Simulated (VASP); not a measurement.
# MgO (Fm-3m) in VASP: notebook

Runs on MgO. Level: LDA. Tasks: single point, relaxation of cell and atoms.

All numbers are computed with VASP 6.6.1; they aren't measurements. Logs are shortened: lines on timing, memory, paths and dates and some standing lists are left out, and cuts for length are marked.

### Step 1. The cell of the first run

It takes space group Fm-3m (No. 225, cubic). Conventional cell: a = 4.161 Å, b = 4.161 Å, c = 4.161 Å, α = 90.00°, β = 90.00°, γ = 90.00°. Mg (site symmetry m-3m) has 6 O at 2.08 Å within 2.8 Å. Within 2.8 Å of O (site symmetry m-3m) lie 6 Mg at 2.08 Å.

### Step 2. Single point, LDA

INCAR reads:

```
SYSTEM = MgO
PREC = Accurate
ENCUT = 840
EDIFF = 1E-6
ISMEAR = 0
SIGMA = 0.02
LREAL = .False.
LASPH = .True.
NELM = 120
ALGO = Normal
ISIF = 2
LWAVE = .False.
LCHARG = .False.
GGA = CA
NBANDS = 15
GGA_COMPAT = .False.
```

KPOINTS reads:

```
regular mesh
0
Gamma
  8 8 8
  0 0 0
```

POSCAR reads:

```
MgO
1.0
    0.0000000000      2.0803270553      2.0803270553
    2.0803270553      0.0000000000      2.0803270553
    2.0803270553      2.0803270553      0.0000000000
Mg O
1 1
Direct
    0.0000000000      0.0000000000      0.0000000000
    0.5000000000      0.5000000000      0.5000000000
```

Potentials or basis: VASP PAW LDA potentials, release 64 (Mg_sv, O).

Run with:

```bash
$ cat potpaw_LDA.64/Mg_sv/POTCAR potpaw_LDA.64/O/POTCAR > POTCAR
$ mpirun -np 1 vasp_std > vasp.out
```

OUTCAR:

```text
SYSTEM = MgO
   PREC = Accurate
   ENCUT = 840
   EDIFF = 1E-6
   ISMEAR = 0
   LREAL = .False.
   LASPH = .True.
   NELM = 120
   ISIF = 2
   GGA = CA

 ion  position               nearest neighbor table
   1  0.000  0.000  0.000-   2 2.08   2 2.08   2 2.08   2 2.08   2 2.08   2 2.08
   2  0.500  0.500  0.500-   1 2.08   1 2.08   1 2.08   1 2.08   1 2.08   1 2.08

  LATTYP: Found a face centered cubic cell.
 ALAT       =     4.1606541106

  Lattice vectors:

 A1 = (   0.0000000000,   2.0803270553,   2.0803270553)
 A2 = (   2.0803270553,   0.0000000000,   2.0803270553)
 A3 = (   2.0803270553,   2.0803270553,   0.0000000000)

Analysis of symmetry for initial positions (statically):
=====================================================================
 Subroutine PRICEL returns:
 Original cell was already a primitive cell.

 Routine SETGRP: Setting up the symmetry group for a
 face centered cubic supercell.

 Subroutine GETGRP returns: Found 48 space group operations
 (whereof 48 operations were pure point group operations)
 out of a pool of 48 trial point group operations.

The static configuration has the point symmetry O_h .

Analysis of symmetry for dynamics (positions and initial velocities):
=====================================================================
 Subroutine PRICEL returns:
 Original cell was already a primitive cell.

 Routine SETGRP: Setting up the symmetry group for a
 face centered cubic supercell.

 Subroutine GETGRP returns: Found 48 space group operations
 (whereof 48 operations were pure point group operations)
 out of a pool of 48 trial point group operations.

The dynamic configuration has the point symmetry O_h .

 Subroutine INISYM returns: Found 48 space group operations
 (whereof 48 operations are pure point group operations),
 and found     1 'primitive' translations

----------------------------------------------------------------------------------------

                                     Primitive cell

  volume of cell :      18.0063

  direct lattice vectors                    reciprocal lattice vectors
     0.000000000  2.080327055  2.080327055    -0.240346824  0.240346824  0.240346824
     2.080327055  0.000000000  2.080327055     0.240346824 -0.240346824  0.240346824
     2.080327055  2.080327055  0.000000000     0.240346824  0.240346824 -0.240346824

  length of vectors
     2.942026736  2.942026736  2.942026736     0.416292910  0.416292910  0.416292910

  position of ions in fractional coordinates (direct lattice)
     0.000000000  0.000000000  0.000000000
     0.500000000  0.500000000  0.500000000

  ion indices of the primitive-cell ions
   primitive index   ion index
                 1           1
                 2           2

----------------------------------------------------------------------------------------

 KPOINTS: regular mesh

Automatic generation of k-mesh.
 Grid dimensions read from file:
 generate k-points for:    8    8    8

 Generating k-lattice:

  Cartesian coordinates                     Fractional coordinates (reciprocal lattice)
    -0.030043353  0.030043353  0.030043353     0.125000000  0.000000000  0.000000000
     0.030043353 -0.030043353  0.030043353     0.000000000  0.125000000  0.000000000
     0.030043353  0.030043353 -0.030043353     0.000000000  0.000000000  0.125000000

  Length of vectors
     0.052036614  0.052036614  0.052036614

  Shift w.r.t. Gamma in fractional coordinates (k-lattice)
     0.000000000  0.000000000  0.000000000

 Subroutine IBZKPT returns following result:
 ===========================================

 Found     29 irreducible k-points:

 Following reciprocal coordinates:
            Coordinates               Weight
  0.000000  0.000000  0.000000      1.000000
  0.125000  0.000000  0.000000      8.000000
  0.250000  0.000000  0.000000      8.000000
  0.375000  0.000000  0.000000      8.000000
  0.500000  0.000000  0.000000      4.000000
  0.125000  0.125000  0.000000      6.000000
[... 16 lines left out ...]
  0.500000  0.250000  0.125000     48.000000
 -0.375000  0.250000  0.125000     24.000000
 [... further k-points ...]
   k-points           NKPTS =     29   k-points in BZ     NKDIM =     29   number of bands    NBANDS=     15
   number of dos      NEDOS =    301   number of ions     NIONS =      2
   total plane-waves  NPLWV =  21952
   dimension x,y,z NGX =    28 NGY =   28 NGZ =   28
   dimension x,y,z NGXF=    56 NGYF=   56 NGZF=   56
   ions per type =               1   1
   NGX,Y,Z   is equivalent  to a cutoff of  15.82, 15.82, 15.82 a.u.
   NGXF,Y,Z  is equivalent  to a cutoff of  31.64, 31.64, 31.64 a.u.
 SYSTEM =  MgO
   PREC   = accura    normal or accurate (medium, high low for compatibility)
   ISTART =      0    job   : 0-new  1-cont  2-samecut
   ICHARG =      2    charge: 1-file 2-atom 10-const
   ISPIN  =      1    spin polarized calculation?
   LNONCOLLINEAR =      F non collinear calculations
   LSORBIT =      F    spin-orbit coupling
   LASPH  =      T    aspherical Exc in radial PAW
   ENCUT  =  840.0 eV  61.74 Ry    7.86 a.u.   6.95  6.95  6.95*2*pi/ulx,y,z
   NELM   =    120;   NELMIN=  2; NELMDL= -5     # of ELM steps
   EDIFF  = 0.1E-05   stopping-criterion for ELM
   LREAL  =      F    real-space projection
   EDIFFG = 0.1E-04   stopping-criterion for IOM
   NSW    =      0    number of steps for IOM
   IBRION =     -1    ionic relax: 0-MD 1-quasi-New 2-CG
   NFREE  =      0    steps in history (QN), initial steepest desc. (CG)
   ISIF   =      2    stress and relaxation
   ISYM   =      2    0-nonsym 1-usesym 2-fastsym
   POTIM  = 0.5000    time-step for ionic-motion
   TEBEG  =    0.0;   TEEND  =   0.0 temperature during run
   PSTRESS=    0.0 pullay stress
   NELECT =      16.0000    total number of electrons
   NUPDOWN=      -1.0000    fix difference up-down
   EMIN   =  10.00;   EMAX   =-10.00  energy-range for DOS
   EFERMI =   0.00;   METHOD = LEGACY
   ISMEAR =     0;   SIGMA  =   0.02  broadening in eV -4-tet -1-fermi 0-gaus
   EFERMI_NEDOS =   21; number of points for ismear=-14 and -15
   IALGO  =     38    algorithm
   IMIX   =      4    mixing-type and parameters
     AMIX     =   0.40;   BMIX     =  1.00
     AMIX_MAG =   1.60;   BMIX_MAG =  1.00
  volume/ion in A,a.u.               =       9.00        60.76
  Fermi-wavevector in a.u.,A,eV,Ry     =   1.573886  2.974213 33.703215  2.477116
  Thomas-Fermi vector in A             =   2.675103
   LORBIT       =      0    0 simple, 1 ext, 2 COOP (PROOUT), +10 PAW based schemes
   GGA     = CA    functional components
   LHFCALC =     F    Hartree Fock is set to
   AEXX    =    0.0000 exact exchange contribution
   IVDW    =     0    specifies the selected vdW correction
   LEPSILON=     F    determine dielectric tensor
   LRPA    =     F    only Hartree local field effects (RPA)
 non-spin polarized calculation
 Gauss-broadening in eV      SIGMA  =   0.02
  energy-cutoff  :      840.00
  volume of cell :       18.01
 maximum number of plane-waves:      1012
   NGX = 13   NGY = 13   NGZ = 13

 number of electron      15.9999996 magnetization

 Free energy of the ion-electron system (eV)
  ---------------------------------------------------
  ext. energy  EPLUGINS =         0.00000000
  ---------------------------------------------------
  free energy    TOTEN  =       -13.23350794 eV

  energy without entropy =      -13.23350794  energy(sigma->0) =      -13.23350794

 E-fermi :   3.0008     XC(G=0): -12.1251

 val. band max:        2.8523737031   @ k =   0.0000   0.0000   0.0000
 cond. band min:       7.8867599535   @ k =   0.0000   0.0000   0.0000
 fundamental gap:      5.0343862504
 Fermi energy:         3.0007781335

 k-point     1 :       0.0000    0.0000    0.0000
  band No.  band energies     occupation
      1     -68.3654      2.00000
      2     -35.8219      2.00000
      3     -35.8219      2.00000
      4     -35.8219      2.00000
      5     -14.3278      2.00000
      6       2.8524      2.00000
      7       2.8524      2.00000
      8       2.8524      2.00000
      9       7.8868      0.00000
     10      18.5823      0.00000
     11      18.5823      0.00000
     12      18.5823      0.00000
     13      22.7082      0.00000
     14      24.3868      0.00000
     15      24.3868      0.00000

 k-point     2 :       0.1250    0.0000    0.0000
  band No.  band energies     occupation
      1     -68.3638      2.00000
      2     -35.8377      2.00000
      3     -35.8234      2.00000
      4     -35.8234      2.00000
      5     -14.1415      2.00000
      6       1.8753      2.00000
      7       2.7397      2.00000
      8       2.7397      2.00000
      9       8.7860      0.00000
     10      16.9224      0.00000
     11      18.9625      0.00000
     12      18.9625      0.00000
     13      23.4608      0.00000
     14      23.4608      0.00000
     15      24.9371      0.00000

 k-point     3 :       0.2500    0.0000    0.0000
  band No.  band energies     occupation
      1     -68.3598      2.00000
      2     -35.8752      2.00000
      3     -35.8272      2.00000
      4     -35.8272      2.00000
      5     -13.6550      2.00000
      6       0.0914      2.00000
      7       2.4805      2.00000
      8       2.4805      2.00000
      9      10.1797      0.00000
     10      15.4429      0.00000
     11      19.5213      0.00000
     12      19.5213      0.00000
     13      23.0673      0.00000
     14      23.0673      0.00000
     15      25.1565      0.00000
[... 343 lines left out ...]
 k-point    23 :       0.5000    0.2500    0.1250
  band No.  band energies     occupation
      1     -68.3537      2.00000
      2     -35.9022      2.00000
      3     -35.8557      2.00000
      4     -35.8381      2.00000
      5     -12.8858      2.00000
      6      -1.0329      2.00000
      7       1.0230      2.00000
      8       1.9213      2.00000
      9      12.5049      0.00000
     10      14.5658      0.00000
     11      16.9088      0.00000
     12      20.1396      0.00000
     13      22.6455      0.00000
     14      25.4195      0.00000
     15      29.1321      0.00000

 k-point    24 :      -0.3750    0.2500    0.1250
  band No.  band energies     occupation
      1     -68.3521      2.00000
      2     -35.9106      2.00000
      3     -35.8582      2.00000
      4     -35.8412      2.00000
      5     -12.6932      2.00000
      6      -1.3560      2.00000
      7       0.8056      2.00000
      8       1.7956      2.00000
      9      12.6166      0.00000
     10      15.2027      0.00000
     11      16.4723      0.00000
     12      19.8989      0.00000
     13      23.5404      0.00000
     14      25.0878      0.00000
     15      29.2517      0.00000

 [... further k-points ...]
[... 5 lines left out ...]
  --------------------------------------------------------------------------------------
  -------------------------------------------------------------------------------------
  Total        0.0490712      0.0490712      0.0490712      0.0000000     -0.0000000      0.0000000
  in kB        4.3662920      4.3662920      4.3662920      0.0000000     -0.0000000      0.0000000
  external PRESSURE =       4.3662920 kB  Pullay stress =       0.0000000 kB

 VOLUME and BASIS-vectors are now :
 -----------------------------------------------------------------------------
  energy-cutoff  :      840.00
  volume of cell :       18.01
      direct lattice vectors                 reciprocal lattice vectors
     0.000000000  2.080327055  2.080327055    -0.240346824  0.240346824  0.240346824
     2.080327055  0.000000000  2.080327055     0.240346824 -0.240346824  0.240346824
     2.080327055  2.080327055  0.000000000     0.240346824  0.240346824 -0.240346824

 POSITION                                       TOTAL-FORCE (eV/Angst)
 -----------------------------------------------------------------------------------
      0.00000      0.00000      0.00000         0.000000      0.000000      0.000000
      2.08033      2.08033      2.08033        -0.000000     -0.000000     -0.000000
 -----------------------------------------------------------------------------------
    total drift:                                0.000000      0.000000      0.000000

  FREE ENERGIE OF THE ION-ELECTRON SYSTEM (eV)
  ---------------------------------------------------
  free  energy   TOTEN  =       -13.2335079368 eV

  energy  without entropy=      -13.2335079368  energy(sigma->0) =      -13.23350794
```

Wall time 11 s (1 thread of Intel Xeon Platinum 8488C (Sapphire Rapids), shared host); peak memory 0.14 GiB.

Results:

```yaml
Free_energy: -13.2335 eV
Pressure: 0.4 GPa
Band_gap_on_the_k_mesh: 5.03 eV
```

### Step 3. Relaxation of cell and atoms, LDA

This run uses another cell than the first one, of 9.34 Å³/atom.

INCAR reads:

```
SYSTEM = MgO
ALGO     = Normal         ! electronic algorithm
EDIFF    = 1E-7           ! SCF threshold, eV
EDIFFG   = -0.002         ! ionic threshold
ENCUT    = 840            ! plane-wave cutoff, eV
GGA      = CA             ! functional
GGA_COMPAT= .False.      
IBRION   = 2              ! ionic algorithm
ISIF     = 3              ! what is computed and relaxed
ISMEAR   = 0              ! smearing method
LASPH    = .True.         ! aspherical terms in the spheres
LCHARG   = .False.        ! write CHGCAR
LREAL    = .False.        ! projectors in reciprocal space
LWAVE    = .False.        ! write WAVECAR
NELM     = 120            ! most SCF steps
NELMIN   = 4            
NSW      = 100            ! ionic steps
PREC     = Accurate       ! precision mode
SIGMA    = 0.02           ! smearing width, eV
```

KPOINTS reads:

```
k-points
0
Gamma
  8 8 8
  0 0 0
```

POSCAR reads:

```
MgO
1.0
    0.0000000000      2.1060000000      2.1060000000
    2.1060000000      0.0000000000      2.1060000000
    2.1060000000      2.1060000000      0.0000000000
Mg O
1 1
Direct
    0.0000000000      0.0000000000      0.0000000000
    0.5000000000      0.5000000000      0.5000000000
```

Potentials or basis: VASP PAW LDA potentials, release 64 (Mg_sv, O).

Run with:

```bash
$ cat potpaw_LDA.64/Mg_sv/POTCAR potpaw_LDA.64/O/POTCAR > POTCAR
$ mpirun -np 1 vasp_std > vasp.out
```

It took 23 s on 1 thread of AMD EPYC 7R13 (Zen 3), shared host; peak memory 0.11 GiB.

The run converged. Its results:

* Free energy: -13.2354 eV
* Relaxed volume: 9.03 Å³/atom
* Relaxed cell: a = 2.945 Å, b = 2.945 Å, c = 2.945 Å, α = 60.00°, β = 60.00°, γ = 60.00°
* Space group after relaxing (to 0.1 Å): Fm-3m (No. 225)
* Energy gained by relaxing: 5.4 meV/atom
* Ionic steps: 3
* Pressure after relaxing: 0.0 GPa
* Band gap on the k mesh: 5.00 eV

The path:
| step | energy change (eV) | largest force (eV/Å) | pressure (GPa) | volume (Å³) |
| --- | --- | --- | --- | --- |
| 1 | 0.0000 | 0.0000 | -5.54 | 18.68 |
| 2 | -0.0089 | 0.0000 | 2.47 | 17.82 |
| 3 | -0.0108 | 0.0000 | 0.00 | 18.07 |

Final structure:
```cif
data_structure
_symmetry_space_group_name_H-M 'P 1'
_symmetry_Int_Tables_number 1
_cell_length_a 2.9454
_cell_length_b 2.9454
_cell_length_c 2.9454
_cell_angle_alpha 60.000
_cell_angle_beta 60.000
_cell_angle_gamma 60.000
_cell_volume 18.07
loop_
_atom_site_label
_atom_site_type_symbol
_atom_site_fract_x
_atom_site_fract_y
_atom_site_fract_z
_atom_site_occupancy
Mg1 Mg 0.00000 0.00000 0.00000 1
O1 O 0.50000 0.50000 0.50000 1
```

Levels at points of the mesh, in eV from the valence-band top:
```csv
k point,band 4,band 5,band 6,band 7,band 8,band 9,band 10,band 11,band 12
"(0.00, 0.00, 0.00)",-38.68,-17.16,0.00,0.00,0.00,5.00,15.71,15.71,15.71
"(0.50, 0.00, 0.00)",-38.70,-15.69,-4.84,-0.71,-0.71,7.95,12.79,16.35,16.35
"(0.50, 0.50, 0.00)",-38.72,-15.45,-4.26,-1.41,-1.41,8.93,10.09,13.25,19.15
```
